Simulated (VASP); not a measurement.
# SiF2 in VASP: further runs

Runs on SiF2. Level: PBE. Tasks: single point, relaxation of the atoms.

Everything below comes from runs of VASP 6.6.1. Logs are shortened: lines on timing, memory, paths and dates and some standing lists are left out, and cuts for length are marked.

## 1. The cell of the first run

The cell holds a molecule in a box, 3 atoms: a = 15.000 Å, b = 15.500 Å, c = 16.000 Å, α = 90.00°, β = 90.00°, γ = 90.00°.

## 2. Single point, PBE

Contents of INCAR:

```
PREC = Accurate
ENCUT = 520
EDIFF = 1E-6
ISMEAR = 0
SIGMA = 0.005
LREAL = False
LASPH = True
NELM = 100
ALGO = Normal
ISIF = 2
LWAVE = False
LCHARG = False
GGA = PE
ISYM = 0
NBANDS = 16
```

Contents of KPOINTS:

```
regular mesh
0
Gamma
  1 1 1
```

Contents of POSCAR:

```
SiF2
1.0
   15.0000000000      0.0000000000      0.0000000000
    0.0000000000     15.5000000000      0.0000000000
    0.0000000000      0.0000000000     16.0000000000
Si F
1 2
Direct
    0.4994329503      0.4993795627      0.4571946822
    0.5836662624      0.5013778524      0.5204170031
    0.4169007873      0.4992425849      0.5223883147
```

Potentials or basis: VASP PAW PBE potentials, release 64 (Si, F).

Run with:

```bash
$ cat potpaw_PBE.64/Si/POTCAR potpaw_PBE.64/F/POTCAR > POTCAR
$ mpirun -np 1 vasp_gam > vasp.out
```

OUTCAR:

```text
PREC = Accurate
   ENCUT = 520
   EDIFF = 1E-6
   ISMEAR = 0
   LREAL = False
   LASPH = True
   NELM = 100
   ISIF = 2
   GGA = PE
   ISYM = 0

 ion  position               nearest neighbor table
   1  0.499  0.499  0.457-   2 1.62   3 1.62
   2  0.584  0.501  0.520-   1 1.62
   3  0.417  0.499  0.522-   1 1.62

IMPORTANT INFORMATION: All symmetrisations will be switched off!
NOSYMM: (Re-)initialisation of all symmetry stuff for point group C_1.

----------------------------------------------------------------------------------------

                                     Primitive cell

  volume of cell :    3720.0000

  direct lattice vectors                    reciprocal lattice vectors
    15.000000000  0.000000000  0.000000000     0.066666667  0.000000000  0.000000000
     0.000000000 15.500000000  0.000000000     0.000000000  0.064516129  0.000000000
     0.000000000  0.000000000 16.000000000     0.000000000  0.000000000  0.062500000

  length of vectors
    15.000000000 15.500000000 16.000000000     0.066666667  0.064516129  0.062500000

  position of ions in fractional coordinates (direct lattice)
     0.499432950  0.499379563  0.457194682
     0.583666262  0.501377852  0.520417003
     0.416900787  0.499242585  0.522388315

  ion indices of the primitive-cell ions
   primitive index   ion index
                 1           1
                 2           2
                 3           3

----------------------------------------------------------------------------------------

 KPOINTS: regular mesh

Automatic generation of k-mesh.
 Grid dimensions read from file:
 generate k-points for:    1    1    1

 Generating k-lattice:

  Cartesian coordinates                     Fractional coordinates (reciprocal lattice)
     0.066666667  0.000000000  0.000000000     1.000000000  0.000000000  0.000000000
     0.000000000  0.064516129  0.000000000     0.000000000  1.000000000  0.000000000
     0.000000000  0.000000000  0.062500000     0.000000000  0.000000000  1.000000000

  Length of vectors
     0.066666667  0.064516129  0.062500000

  Shift w.r.t. Gamma in fractional coordinates (k-lattice)
     0.000000000  0.000000000  0.000000000

 Subroutine IBZKPT returns following result:
 ===========================================

 Found      1 irreducible k-points:

 Following reciprocal coordinates:
            Coordinates               Weight
  0.000000  0.000000  0.000000      1.000000
   k-points           NKPTS =      1   k-points in BZ     NKDIM =      1   number of bands    NBANDS=     16
   number of dos      NEDOS =    301   number of ions     NIONS =      3
   total plane-waves  NPLWV = ******
   dimension x,y,z NGX =   112 NGY =  120 NGZ =  120
   dimension x,y,z NGXF=   224 NGYF=  240 NGZF=  240
   ions per type =               1   2
   NGX,Y,Z   is equivalent  to a cutoff of  12.41, 12.87, 12.47 a.u.
   NGXF,Y,Z  is equivalent  to a cutoff of  24.83, 25.74, 24.94 a.u.
 SYSTEM =  unknown system
   PREC   = accura    normal or accurate (medium, high low for compatibility)
   ISTART =      0    job   : 0-new  1-cont  2-samecut
   ICHARG =      2    charge: 1-file 2-atom 10-const
   ISPIN  =      1    spin polarized calculation?
   LNONCOLLINEAR =      F non collinear calculations
   LSORBIT =      F    spin-orbit coupling
   LASPH  =      T    aspherical Exc in radial PAW
   ENCUT  =  520.0 eV  38.22 Ry    6.18 a.u.  27.89 28.82 29.75*2*pi/ulx,y,z
   NELM   =    100;   NELMIN=  2; NELMDL= -5     # of ELM steps
   EDIFF  = 0.1E-05   stopping-criterion for ELM
   LREAL  =      F    real-space projection
   EDIFFG = 0.1E-04   stopping-criterion for IOM
   NSW    =      0    number of steps for IOM
   IBRION =     -1    ionic relax: 0-MD 1-quasi-New 2-CG
   NFREE  =      0    steps in history (QN), initial steepest desc. (CG)
   ISIF   =      2    stress and relaxation
   ISYM   =      0    0-nonsym 1-usesym 2-fastsym
   POTIM  = 0.5000    time-step for ionic-motion
   TEBEG  =    0.0;   TEEND  =   0.0 temperature during run
   PSTRESS=    0.0 pullay stress
   NELECT =      18.0000    total number of electrons
   NUPDOWN=      -1.0000    fix difference up-down
   EMIN   =  10.00;   EMAX   =-10.00  energy-range for DOS
   EFERMI =   0.00;   METHOD = LEGACY
   ISMEAR =     0;   SIGMA  =   0.01  broadening in eV -4-tet -1-fermi 0-gaus
   EFERMI_NEDOS =   21; number of points for ismear=-14 and -15
   IALGO  =     38    algorithm
   IMIX   =      4    mixing-type and parameters
     AMIX     =   0.40;   BMIX     =  1.00
     AMIX_MAG =   1.60;   BMIX_MAG =  1.00
  volume/ion in A,a.u.               =    1240.00      8367.93
  Fermi-wavevector in a.u.,A,eV,Ry     =   0.276897  0.523259  1.043184  0.076672
  Thomas-Fermi vector in A             =   1.122052
   LORBIT       =      0    0 simple, 1 ext, 2 COOP (PROOUT), +10 PAW based schemes
   GGA     = PE    functional components
   LHFCALC =     F    Hartree Fock is set to
   AEXX    =    0.0000 exact exchange contribution
   IVDW    =     0    specifies the selected vdW correction
   LEPSILON=     F    determine dielectric tensor
   LRPA    =     F    only Hartree local field effects (RPA)
 non-spin polarized calculation
 Gauss-broadening in eV      SIGMA  =   0.01
  energy-cutoff  :      520.00
  volume of cell :     3720.00
 maximum number of plane-waves:     50071
 NGX is ok and might be reduce to   112
   NGX = 55   NGY = 57   NGZ = 59

 number of electron      18.0000004 magnetization

 Free energy of the ion-electron system (eV)
  ---------------------------------------------------
  ext. energy  EPLUGINS =         0.00000000
  ---------------------------------------------------
  free energy    TOTEN  =       -15.25011049 eV

  energy without entropy =      -15.25011049  energy(sigma->0) =      -15.25011049

 E-fermi :  -7.0889     XC(G=0):  -0.2820

 val. band max:       -7.1860708911   @ k =   0.0000   0.0000   0.0000
 cond. band min:      -3.0503836299   @ k =   0.0000   0.0000   0.0000
 fundamental gap:      4.1356872612
 Fermi energy:        -7.0889436150

 k-point     1 :       0.0000    0.0000    0.0000
  band No.  band energies     occupation
      1     -30.2308      2.00000
      2     -29.7044      2.00000
      3     -13.7136      2.00000
      4     -11.9520      2.00000
      5     -11.1510      2.00000
      6     -11.1301      2.00000
[... 8 lines left out ...]
     15       0.5381      0.00000
     16       0.6147      0.00000

------------------------ aborting loop because EDIFF is reached ----------------------------------------

  FORCE on cell =-STRESS in cart. coord.  units (eV):
  Direction    XX          YY          ZZ          XY          YZ          ZX
  --------------------------------------------------------------------------------------
  -------------------------------------------------------------------------------------
  Total        0.3440999     -0.0858459      0.1846738      0.0061066      0.0040623     -0.0016560
  in kB        0.1482014     -0.0369732      0.0795377      0.0026301      0.0017496     -0.0007132
  external PRESSURE =       0.0635886 kB  Pullay stress =       0.0000000 kB

 VOLUME and BASIS-vectors are now :
 -----------------------------------------------------------------------------
  energy-cutoff  :      520.00
  volume of cell :     3720.00
      direct lattice vectors                 reciprocal lattice vectors
    15.000000000  0.000000000  0.000000000     0.066666667  0.000000000  0.000000000
     0.000000000 15.500000000  0.000000000     0.000000000  0.064516129  0.000000000
     0.000000000  0.000000000 16.000000000     0.000000000  0.000000000  0.062500000

 POSITION                                       TOTAL-FORCE (eV/Angst)
 -----------------------------------------------------------------------------------
      7.49149      7.74038      7.31511        -0.003576     -0.003717     -0.270345
      8.75499      7.77136      8.32667         0.174615      0.004479      0.131861
      6.25351      7.73826      8.35821        -0.171039     -0.000762      0.138483
 -----------------------------------------------------------------------------------
    total drift:                                0.000155     -0.000389      0.000456

  FREE ENERGIE OF THE ION-ELECTRON SYSTEM (eV)
  ---------------------------------------------------
  free  energy   TOTEN  =       -15.2501104949 eV

  energy  without entropy=      -15.2501104949  energy(sigma->0) =      -15.25011049
```

OSZICAR:

```text
N       E                     dE             d eps       ncg     rms          rms(c)
[... 15 lines left out ...]
DAV:  16    -0.152499798911E+02   -0.24097E-03   -0.23972E-05    40   0.261E-02    0.378E-03
DAV:  17    -0.152500314981E+02   -0.51607E-04   -0.30559E-06    48   0.113E-02    0.108E-03
DAV:  18    -0.152500793819E+02   -0.47884E-04   -0.16176E-06    40   0.509E-03    0.828E-04
DAV:  19    -0.152500997204E+02   -0.20339E-04   -0.79700E-07    40   0.268E-03    0.467E-04
DAV:  20    -0.152501068577E+02   -0.71372E-05   -0.19635E-07    24   0.241E-03    0.378E-04
DAV:  21    -0.152501090673E+02   -0.22097E-05   -0.17480E-08    32   0.112E-03    0.215E-04
DAV:  22    -0.152501101903E+02   -0.11230E-05   -0.31336E-09    40   0.101E-03    0.214E-04
DAV:  23    -0.152501104949E+02   -0.30457E-06    0.18045E-08    24   0.616E-04
   1 F= -.15250110E+02 E0= -.15250110E+02  d E =-.371626-166
```

Wall time 3.1 min (1 thread of Intel Xeon Platinum 8488C (Sapphire Rapids), shared host); peak memory 2.1 GiB.

Results:

```yaml
Free_energy: -15.2501 eV
Largest_force: 0.270 eV/Å
Gap_between_the_frontier_levels: 4.14 eV
```

Forces on the atoms (eV/Å):
```
Si  -0.004 -0.004 -0.270
F    0.175  0.004  0.132
F   -0.171 -0.001  0.138
```

## 3. Relaxation of the atoms, PBE

Contents of INCAR:

```
PREC = Accurate ; ENCUT = 520
EDIFF = 1E-6 ; ISMEAR = 0
SIGMA = 0.005 ; LREAL = False
LASPH = True ; NELM = 60
ALGO = Normal ; ISIF = 2
LWAVE = False ; LCHARG = False
GGA = PE ; IBRION = 2
NSW = 100 ; EDIFFG = -0.01
ISYM = 0
```

Contents of KPOINTS:

```
Automatic mesh
0
Gamma
  1 1 1
```

Contents of POSCAR:

```
SiF2
1.0
   15.0000000000      0.0000000000      0.0000000000
    0.0000000000     15.5000000000      0.0000000000
    0.0000000000      0.0000000000     16.0000000000
Si F
1 2
Direct
    0.5011452656      0.4994289404      0.4590852744
    0.5821286678      0.5013349585      0.5188195017
    0.4167260666      0.4992361011      0.5220952239
```

Potentials or basis: VASP PAW PBE potentials, release 64 (Si, F).

Run with:

```bash
$ cat potpaw_PBE.64/Si/POTCAR potpaw_PBE.64/F/POTCAR > POTCAR
$ mpirun -np 1 vasp_gam > vasp.out
```

It took 18 min on 1 thread of Intel Xeon Platinum 8488C (Sapphire Rapids), shared host; peak memory 2.1 GiB.

It converged, with:

```yaml
Free_energy: -15.2517 eV
Energy_gained_by_relaxing: 35.2 meV/atom
Ionic_steps: 13
Largest_force_after_relaxing: 0.007 eV/Å
Gap_between_the_frontier_levels: 4.13 eV
```

Forces in eV/Å, atoms in the order of the input:
```
Si   0.005  0.000 -0.004
F   -0.001  0.000 -0.001
F   -0.005  0.000  0.005
```

Step by step:
| step | energy change (eV) | largest force (eV/Å) | pressure (GPa) |
| --- | --- | --- | --- |
| 1 | 0.0000 | 2.7883 | 0.06 |
| 2 | 0.2270 | 3.0925 | -0.09 |
| 3 | -0.1049 | 0.1969 | 0.00 |
| 4 | -0.1050 | 0.1800 | 0.00 |
| 5 | -0.1050 | 0.1794 | 0.00 |
| 6 | -0.1048 | 0.2086 | -0.01 |
| 7 | -0.1056 | 0.0314 | 0.00 |
| 8 | -0.1056 | 0.0290 | 0.00 |
| 9 | -0.1056 | 0.0148 | 0.00 |
| 10 | -0.1056 | 0.0182 | 0.00 |
| 11 | -0.1056 | 0.0126 | 0.00 |
| 12 | -0.1056 | 0.0103 | 0.00 |
| 13 | -0.1056 | 0.0070 | 0.00 |

Final structure:
```
Si F
1.0
    15.00000    0.00000    0.00000
     0.00000   15.50000    0.00000
     0.00000    0.00000   16.00000
Si F
1 2
Direct
  0.49941 0.49938 0.45699
  0.58405 0.50139 0.52049
  0.41654 0.49924 0.52252
```

Levels at points of the mesh, in eV from the valence-band top:
```
           k point  band 6  band 7  band 8  band 9  band 10  band 11  band 12  band 13
(0.00, 0.00, 0.00)   -3.86   -3.16   -2.69    0.00     4.13     6.44     6.79     7.13
```
